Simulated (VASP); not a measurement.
# CoSi (P2_13) in VASP: a series of runs

The runs below take CoSi through single point, relaxation of the atoms, with PBE.

All numbers are computed with VASP 6.6.1; they aren't measurements. Logs are shortened: lines on timing, memory, paths and dates and some standing lists are left out, and cuts for length are marked.

**1. The cell of the first run**

The structure is cubic, space group P2_13 (No. 198). Conventional cell: a = 4.431 Å, b = 4.431 Å, c = 4.431 Å, α = 90.00°, β = 90.00°, γ = 90.00°. Within 3.1 Å of Co (site symmetry 3) lie 7 Si at 2.32 to 2.43 Å and 6 Co at 2.72 Å. Within 3.1 Å of Si (site symmetry 3) lie 7 Co at 2.32 to 2.43 Å and 6 Si at 2.74 Å.

**2. Single point, PBE**

INCAR

```
ALGO = Normal ; EDIFF = 1E-6
ENCUT = 600 ; GGA = PE
GGA_COMPAT = False ; ISIF = 2
ISMEAR = 0 ; LASPH = True
LCHARG = False ; LREAL = False
LWAVE = False ; NBANDS = 66
NELM = 120 ; PREC = Accurate
SIGMA = 0.15
```

KPOINTS

```
k-points
0
Gamma
  9 9 5
```

POSCAR

```
CoSi
1.0
    0.0000000000     -4.4308490675      0.0000000000
    0.0000000000      0.0000000000     -4.4308490675
    8.8616981350      0.0000000000      0.0000000000
Co Si
8 8
Direct
    0.8549810878      0.8549810878      0.0725094561
    0.8549810878      0.8549810878      0.5725094561
    0.1450189122      0.3549810878      0.1774905439
    0.1450189122      0.3549810878      0.6774905439
    0.6450189122      0.1450189122      0.3225094561
    0.6450189122      0.1450189122      0.8225094561
    0.3549810878      0.6450189122      0.4274905439
    0.3549810878      0.6450189122      0.9274905439
    0.1568402896      0.1568402896      0.4215798552
    0.1568402896      0.1568402896      0.9215798552
    0.8431597104      0.6568402896      0.3284201448
    0.8431597104      0.6568402896      0.8284201448
    0.3431597104      0.8431597104      0.1715798552
    0.3431597104      0.8431597104      0.6715798552
    0.6568402896      0.3431597104      0.0784201448
    0.6568402896      0.3431597104      0.5784201448
```

Potentials or basis: VASP PAW PBE potentials, release 64 (Co, Si).

On the command line:

```sh
cat potpaw_PBE.64/Co/POTCAR potpaw_PBE.64/Si/POTCAR > POTCAR
mpirun -np 1 vasp_std > vasp.out
```

OUTCAR:

```text
EDIFF = 1E-6
   ENCUT = 600
   GGA = PE
   ISIF = 2
   ISMEAR = 0
   LASPH = True
   LREAL = False
   NELM = 120
   PREC = Accurate

 ion  position               nearest neighbor table
   1  0.855  0.855  0.073-  10 2.32  12 2.34  13 2.34  15 2.34  11 2.43  15 2.43  13 2.43   8 2.72
                             3 2.72   3 2.72   5 2.72   8 2.72   6 2.72
   2  0.855  0.855  0.573-   9 2.32  11 2.34  14 2.34  16 2.34  12 2.43  16 2.43  14 2.43   7 2.72
                             4 2.72   4 2.72   5 2.72   7 2.72   6 2.72
   3  0.145  0.355  0.177-  11 2.32   9 2.34  13 2.34  15 2.34  10 2.43  15 2.43  13 2.43   7 2.72
                             8 2.72   1 2.72   1 2.72   5 2.72   5 2.72
   4  0.145  0.355  0.677-  12 2.32  10 2.34  14 2.34  16 2.34  16 2.43   9 2.43  14 2.43   7 2.72
                             8 2.72   2 2.72   2 2.72   6 2.72   6 2.72
   5  0.645  0.145  0.323-  13 2.32  11 2.34   9 2.34  15 2.34   9 2.43  11 2.43  16 2.43   2 2.72
                             3 2.72   7 2.72   1 2.72   7 2.72   3 2.72
   6  0.645  0.145  0.823-  14 2.32  12 2.34  10 2.34  16 2.34  10 2.43  15 2.43  12 2.43   2 2.72
                             4 2.72   8 2.72   1 2.72   8 2.72   4 2.72
   7  0.355  0.645  0.427-  16 2.32  11 2.34  14 2.34   9 2.34   9 2.43  13 2.43  11 2.43   4 2.72
                             5 2.72   2 2.72   5 2.72   2 2.72   3 2.72
   8  0.355  0.645  0.927-  15 2.32  12 2.34  13 2.34  10 2.34  14 2.43  10 2.43  12 2.43   4 2.72
                             6 2.72   1 2.72   6 2.72   1 2.72   3 2.72
   9  0.157  0.157  0.422-   2 2.32   3 2.34   5 2.34   7 2.34   4 2.43   7 2.43   5 2.43  14 2.74
                            16 2.74  11 2.74  11 2.74  13 2.74  16 2.74
  10  0.157  0.157  0.922-   1 2.32   4 2.34   6 2.34   8 2.34   3 2.43   8 2.43   6 2.43  14 2.74
                            15 2.74  12 2.74  12 2.74  13 2.74  15 2.74
  11  0.843  0.657  0.328-   3 2.32   2 2.34   5 2.34   7 2.34   7 2.43   1 2.43   5 2.43  13 2.74
                            15 2.74  16 2.74   9 2.74   9 2.74  13 2.74
  12  0.843  0.657  0.828-   4 2.32   1 2.34   6 2.34   8 2.34   2 2.43   8 2.43   6 2.43  14 2.74
                            15 2.74  16 2.74  10 2.74  10 2.74  14 2.74
  13  0.343  0.843  0.172-   5 2.32   3 2.34   1 2.34   8 2.34   1 2.43   7 2.43   3 2.43   9 2.74
                            10 2.74  11 2.74  15 2.74  15 2.74  11 2.74
  14  0.343  0.843  0.672-   6 2.32   4 2.34   2 2.34   7 2.34   2 2.43   4 2.43   8 2.43   9 2.74
                            10 2.74  12 2.74  16 2.74  16 2.74  12 2.74
  15  0.657  0.343  0.078-   8 2.32   3 2.34   5 2.34   1 2.34   6 2.43   1 2.43   3 2.43  11 2.74
                            12 2.74  13 2.74  13 2.74  10 2.74  10 2.74
  16  0.657  0.343  0.578-   7 2.32   4 2.34   6 2.34   2 2.34   2 2.43   5 2.43   4 2.43  11 2.74
                            12 2.74  14 2.74  14 2.74   9 2.74   9 2.74

  LATTYP: Found a simple tetragonal cell.
 ALAT       =     4.4308490675
 C/A-ratio  =     2.0000000000

  Lattice vectors:

 A1 = (   0.0000000000,  -4.4308490675,   0.0000000000)
 A2 = (   0.0000000000,   0.0000000000,  -4.4308490675)
 A3 = (   8.8616981350,   0.0000000000,   0.0000000000)

Analysis of symmetry for initial positions (statically):
=====================================================================
 Subroutine PRICEL returns following result:

  LATTYP: Found a simple cubic cell.
 ALAT       =     4.4308490675

  Lattice vectors:

 A1 = (   0.0000000000,  -4.4308490675,   0.0000000000)
 A2 = (   0.0000000000,   0.0000000000,  -4.4308490675)
 A3 = (   4.4308490675,   0.0000000000,   0.0000000000)

   2 primitive cells build up your supercell.

 Routine SETGRP: Setting up the symmetry group for a
 simple tetragonal supercell.

 Subroutine GETGRP returns: Found  4 space group operations
 (whereof  1 operations were pure point group operations)
 out of a pool of 16 trial point group operations.

The static configuration has the point symmetry C_1 .
 The point group associated with its full space group is D_2 .

Analysis of symmetry for dynamics (positions and initial velocities):
=====================================================================
 Subroutine PRICEL returns following result:

  LATTYP: Found a simple cubic cell.
 ALAT       =     4.4308490675

  Lattice vectors:

 A1 = (   0.0000000000,  -4.4308490675,   0.0000000000)
 A2 = (   0.0000000000,   0.0000000000,  -4.4308490675)
 A3 = (   4.4308490675,   0.0000000000,   0.0000000000)

   2 primitive cells build up your supercell.

 Routine SETGRP: Setting up the symmetry group for a
 simple tetragonal supercell.

 Subroutine GETGRP returns: Found  4 space group operations
 (whereof  1 operations were pure point group operations)
 out of a pool of 16 trial point group operations.

The dynamic configuration has the point symmetry C_1 .
 The point group associated with its full space group is D_2 .

 Subroutine INISYM returns: Found  4 space group operations
 (whereof  1 operations are pure point group operations),
 and found     2 'primitive' translations

----------------------------------------------------------------------------------------

                                     Primitive cell

  volume of cell :      86.9883

  direct lattice vectors                    reciprocal lattice vectors
     0.000000000 -4.430849067  0.000000000     0.000000000 -0.225690378  0.000000000
     0.000000000  0.000000000 -4.430849067     0.000000000  0.000000000 -0.225690378
     4.430849067  0.000000000  0.000000000     0.225690378  0.000000000  0.000000000

  length of vectors
     4.430849067  4.430849067  4.430849067     0.225690378  0.225690378  0.225690378

  position of ions in fractional coordinates (direct lattice)
     0.854981088  0.854981088  0.145018912
     0.145018912  0.354981088  0.354981088
     0.645018912  0.145018912  0.645018912
     0.354981088  0.645018912  0.854981088
     0.156840290  0.156840290  0.843159710
     0.843159710  0.656840290  0.656840290
     0.343159710  0.843159710  0.343159710
     0.656840290  0.343159710  0.156840290

  ion indices of the primitive-cell ions
   primitive index   ion index
                 1           1
                 2           3
                 3           5
                 4           8
                 5          10
                 6          12
                 7          13
                 8          15

----------------------------------------------------------------------------------------

 KPOINTS: k-points

Automatic generation of k-mesh.
 Grid dimensions read from file:
 generate k-points for:    9    9    5

 Generating k-lattice:

  Cartesian coordinates                     Fractional coordinates (reciprocal lattice)
     0.000000000 -0.025076709  0.000000000     0.111111111  0.000000000  0.000000000
     0.000000000  0.000000000 -0.025076709     0.000000000  0.111111111  0.000000000
     0.022569038  0.000000000  0.000000000     0.000000000  0.000000000  0.200000000

  Length of vectors
     0.025076709  0.025076709  0.022569038

  Shift w.r.t. Gamma in fractional coordinates (k-lattice)
     0.000000000  0.000000000  0.000000000

 Subroutine IBZKPT returns following result:
 ===========================================

 Found     75 irreducible k-points:

 Following reciprocal coordinates:
            Coordinates               Weight
  0.000000  0.000000  0.000000      1.000000
  0.111111  0.000000  0.000000      2.000000
  0.000000  0.111111  0.000000      2.000000
  0.222222  0.000000  0.000000      2.000000
  0.000000  0.222222  0.000000      2.000000
  0.333333  0.000000  0.000000      2.000000
[... 16 lines left out ...]
  0.444444  0.333333  0.000000      4.000000
 -0.333333  0.444444  0.000000      4.000000
 [... further k-points ...]
   k-points           NKPTS =     75   k-points in BZ     NKDIM =     75   number of bands    NBANDS=     66
   number of dos      NEDOS =    301   number of ions     NIONS =     16
   total plane-waves  NPLWV =  93312
   dimension x,y,z NGX =    36 NGY =   36 NGZ =   72
   dimension x,y,z NGXF=    72 NGYF=   72 NGZF=  144
   ions per type =               8   8
   NGX,Y,Z   is equivalent  to a cutoff of  13.51, 13.51, 13.51 a.u.
   NGXF,Y,Z  is equivalent  to a cutoff of  27.01, 27.01, 27.01 a.u.
 SYSTEM =  unknown system
   PREC   = accura    normal or accurate (medium, high low for compatibility)
   ISTART =      0    job   : 0-new  1-cont  2-samecut
   ICHARG =      2    charge: 1-file 2-atom 10-const
   ISPIN  =      1    spin polarized calculation?
   LNONCOLLINEAR =      F non collinear calculations
   LSORBIT =      F    spin-orbit coupling
   LASPH  =      T    aspherical Exc in radial PAW
   ENCUT  =  600.0 eV  44.10 Ry    6.64 a.u.   8.85  8.85 17.70*2*pi/ulx,y,z
   NELM   =    120;   NELMIN=  2; NELMDL= -5     # of ELM steps
   EDIFF  = 0.1E-05   stopping-criterion for ELM
   LREAL  =      F    real-space projection
   EDIFFG = 0.1E-04   stopping-criterion for IOM
   NSW    =      0    number of steps for IOM
   IBRION =     -1    ionic relax: 0-MD 1-quasi-New 2-CG
   NFREE  =      0    steps in history (QN), initial steepest desc. (CG)
   ISIF   =      2    stress and relaxation
   ISYM   =      2    0-nonsym 1-usesym 2-fastsym
   POTIM  = 0.5000    time-step for ionic-motion
   TEBEG  =    0.0;   TEEND  =   0.0 temperature during run
   PSTRESS=    0.0 pullay stress
   NELECT =     104.0000    total number of electrons
   NUPDOWN=      -1.0000    fix difference up-down
   EMIN   =  10.00;   EMAX   =-10.00  energy-range for DOS
   EFERMI =   0.00;   METHOD = LEGACY
   ISMEAR =     0;   SIGMA  =   0.15  broadening in eV -4-tet -1-fermi 0-gaus
   EFERMI_NEDOS =   21; number of points for ismear=-14 and -15
   IALGO  =     38    algorithm
   IMIX   =      4    mixing-type and parameters
     AMIX     =   0.40;   BMIX     =  1.00
     AMIX_MAG =   1.60;   BMIX_MAG =  1.00
  volume/ion in A,a.u.               =      10.87        73.38
  Fermi-wavevector in a.u.,A,eV,Ry     =   1.379079  2.606080 25.876342  1.901858
  Thomas-Fermi vector in A             =   2.504081
   LORBIT       =      0    0 simple, 1 ext, 2 COOP (PROOUT), +10 PAW based schemes
   GGA     = PE    functional components
   LHFCALC =     F    Hartree Fock is set to
   AEXX    =    0.0000 exact exchange contribution
   IVDW    =     0    specifies the selected vdW correction
   LEPSILON=     F    determine dielectric tensor
   LRPA    =     F    only Hartree local field effects (RPA)
 non-spin polarized calculation
 Gauss-broadening in eV      SIGMA  =   0.15
  energy-cutoff  :      600.00
  volume of cell :      173.98
 maximum number of plane-waves:      5851
   NGX = 17   NGY = 17   NGZ = 35

 number of electron     104.0000008 magnetization

 Free energy of the ion-electron system (eV)
  ---------------------------------------------------
  ext. energy  EPLUGINS =         0.00000000
  ---------------------------------------------------
  free energy    TOTEN  =      -109.51123329 eV

  energy without entropy =     -109.47566179  energy(sigma->0) =     -109.49344754

 E-fermi :  12.1453     XC(G=0): -12.8668

 val. band max:       12.0984944519   @ k =   0.0000   0.0000   0.0000
 cond. band min:      12.1463209044   @ k =   0.4444   0.4444   0.2000
 fundamental gap:      0.0478264525
 Fermi energy:        12.1452672878

 k-point     1 :       0.0000    0.0000    0.0000
  band No.  band energies     occupation
      1      -1.5643      2.00000
      2       0.2225      2.00000
      3       0.2225      2.00000
      4       3.9298      2.00000
      5       3.9298      2.00000
      6       3.9298      2.00000
[... 56 lines left out ...]
     63      15.6774      0.00000
     64      15.6774      0.00000

 k-point     2 :       0.1111    0.0000    0.0000
  band No.  band energies     occupation
      1      -1.4723      2.00000
      2       0.3054      2.00000
      3       0.3054      2.00000
      4       3.2363      2.00000
      5       3.9887      2.00000
      6       4.4447      2.00000
[... 1530 lines left out ...]
     63      15.9403      0.00000
     64      16.4100      0.00000

 [... further k-points ...]

 [bands above 64 left out]

------------------------ aborting loop because EDIFF is reached ----------------------------------------

  FORCE on cell =-STRESS in cart. coord.  units (eV):
  Direction    XX          YY          ZZ          XY          YZ          ZX
  --------------------------------------------------------------------------------------
  -------------------------------------------------------------------------------------
  Total       -0.1206765     -0.1211935     -0.1211333      0.0000000      0.0000000      0.0000000
  in kB       -1.1113285     -1.1160897     -1.1155356      0.0000000      0.0000000      0.0000000
  external PRESSURE =      -1.1143179 kB  Pullay stress =       0.0000000 kB

 VOLUME and BASIS-vectors are now :
 -----------------------------------------------------------------------------
  energy-cutoff  :      600.00
  volume of cell :      173.98
      direct lattice vectors                 reciprocal lattice vectors
     0.000000000 -4.430849067  0.000000000     0.000000000 -0.225690378  0.000000000
     0.000000000  0.000000000 -4.430849067     0.000000000  0.000000000 -0.225690378
     8.861698135  0.000000000  0.000000000     0.112845189  0.000000000  0.000000000

 POSITION                                       TOTAL-FORCE (eV/Angst)
 -----------------------------------------------------------------------------------
      0.64256     -3.78829     -3.78829         0.000472      0.000480      0.000500
      5.07341     -3.78829     -3.78829         0.000472      0.000480      0.000500
      1.57287     -0.64256     -1.57287        -0.000472     -0.000480      0.000500
      6.00372     -0.64256     -1.57287        -0.000472     -0.000480      0.000500
      2.85798     -2.85798     -0.64256         0.000472     -0.000480     -0.000500
      7.28883     -2.85798     -0.64256         0.000472     -0.000480     -0.000500
[... 8 lines left out ...]
      0.69494     -2.91036     -1.52049        -0.001440      0.001418     -0.001412
      5.12578     -2.91036     -1.52049        -0.001440      0.001418     -0.001412
 -----------------------------------------------------------------------------------
    total drift:                                0.000000      0.000000     -0.000000

  FREE ENERGIE OF THE ION-ELECTRON SYSTEM (eV)
  ---------------------------------------------------
  free  energy   TOTEN  =      -109.5112332888 eV

  energy  without entropy=     -109.4756617933  energy(sigma->0) =     -109.49344754
```

Run time: 12 min. Hardware: 1 thread of Intel Xeon 6975P-C (Granite Rapids), shared host; peak memory 0.8 GiB.

Results:

```
Free energy            : -109.5112 eV
Pressure               : -0.1 GPa
Band gap on the k mesh : zero (bands 52 and 53 overlap by 0.08 eV)
```

Forces on the atoms (eV/Å):
```
Co   0.000  0.000  0.001
Co   0.000  0.000  0.001
Co   0.000  0.000  0.001
Co   0.000  0.000  0.001
Co   0.000  0.000 -0.001
Co   0.000  0.000 -0.001
Co   0.000  0.000 -0.001
Co   0.000  0.000 -0.001
Si   0.001  0.001  0.001
Si   0.001  0.001  0.001
Si  -0.001 -0.001  0.001
Si  -0.001 -0.001  0.001
Si   0.001 -0.001 -0.001
Si   0.001 -0.001 -0.001
Si  -0.001  0.001 -0.001
Si  -0.001  0.001 -0.001
```

Caveat: the run has no spin polarisation. Spin polarisation is off, so any magnetic state and its effect on volume and gap are missing.

**3. Relaxation of the atoms, PBE (11.20 Å³/atom)**

INCAR

```
SYSTEM = CoSi
PREC     = Accurate       ! precision mode
ENCUT    = 520            ! plane-wave cutoff, eV
EDIFF    = 1E-7           ! SCF threshold, eV
ISMEAR   = 0              ! smearing method
SIGMA    = 0.1            ! smearing width, eV
LREAL    = .False.        ! projectors in reciprocal space
LASPH    = .True.         ! aspherical terms in the spheres
NELM     = 100            ! most SCF steps
ALGO     = Fast           ! electronic algorithm
ISIF     = 2              ! what is computed and relaxed
LWAVE    = .False.        ! write WAVECAR
LCHARG   = .False.        ! write CHGCAR
GGA      = PE             ! functional
IBRION   = 2              ! ionic algorithm
NSW      = 50             ! ionic steps
EDIFFG   = -0.01          ! ionic threshold
```

KPOINTS

```
regular mesh
0
Gamma
  8 8 8
  0 0 0
```

POSCAR

```
CoSi
1.0
    4.4747217135      0.0000000000      0.0000000000
    0.0000000000      4.4747217135      0.0000000000
    0.0000000000      0.0000000000      4.4747217135
Co Si
4 4
Direct
    0.1450189122      0.1450189122      0.1450189122
    0.3549810878      0.8549810878      0.6450189122
    0.6450189122      0.3549810878      0.8549810878
    0.8549810878      0.6450189122      0.3549810878
    0.8431597104      0.8431597104      0.8431597104
    0.6568402896      0.1568402896      0.3431597104
    0.3431597104      0.6568402896      0.1568402896
    0.1568402896      0.3431597104      0.6568402896
```

Potentials or basis: VASP PAW PBE potentials, release 64 (Co, Si).

On the command line:

```sh
cat potpaw_PBE.64/Co/POTCAR potpaw_PBE.64/Si/POTCAR > POTCAR
mpirun -np 1 vasp_std > vasp.out
```

Wall time 6.5 min (1 thread of Oxide Virtual Turin-like, shared host); peak memory 0.24 GiB.

Results (log left out):

- Free energy: -54.6991 eV
- Energy gained by relaxing: 0.2 meV/atom
- Ionic steps: 5
- Pressure after relaxing: -6.1 GPa
- Largest force after relaxing: 0.004 eV/Å
- Band gap on the k mesh: zero (bands 26 and 27 overlap by 0.20 eV)

Forces in eV/Å, atoms in the order of the input:
```
Co  -0.001 -0.001 -0.001
Co   0.001  0.001 -0.001
Co  -0.001  0.001  0.001
Co   0.001 -0.001  0.001
Si   0.002  0.002  0.002
Si  -0.002 -0.002  0.002
Si   0.002 -0.002 -0.002
Si  -0.002  0.002 -0.002
```

The path:
```
step  energy change (eV)  largest force (eV/Å)  pressure (GPa)
   1              0.0000                0.0603           -6.33
   2             -0.0008                0.0428           -6.25
   3             -0.0013                0.0158           -6.16
   4             -0.0014                0.0171           -6.15
   5             -0.0014                0.0040           -6.12
```

Final structure:
```
Co Si
1.0
     4.47472    0.00000    0.00000
     0.00000    4.47472    0.00000
     0.00000    0.00000    4.47472
Co Si
4 4
Direct
  0.14377 0.14377 0.14377
  0.35623 0.85623 0.64377
  0.64377 0.35623 0.85623
  0.85623 0.64377 0.35623
  0.84268 0.84268 0.84268
  0.65732 0.15732 0.34268
  0.34268 0.65732 0.15732
  0.15732 0.34268 0.65732
```

Levels at points of the mesh, in eV from the Fermi level:
```tsv
k point	band 23	band 24	band 25	band 26	band 27	band 28	band 29	band 30
(0.00, 0.00, 0.00)	-0.76	-0.76	-0.03	-0.03	-0.03	2.34	2.34	2.34
(0.50, 0.00, 0.00)	-0.64	-0.64	-0.47	-0.47	0.95	0.95	1.37	1.37
(0.50, 0.50, 0.00)	-0.98	-0.98	-0.05	-0.05	0.53	0.53	1.87	1.87
(0.50, 0.50, 0.50)	-1.18	-1.18	-0.23	-0.23	-0.23	-0.23	5.18	5.18
```

Caveat: the run has no spin polarisation. Spin polarisation is off, so any magnetic state and its effect on volume and gap are missing.

(Continued in part 2 of 2.)
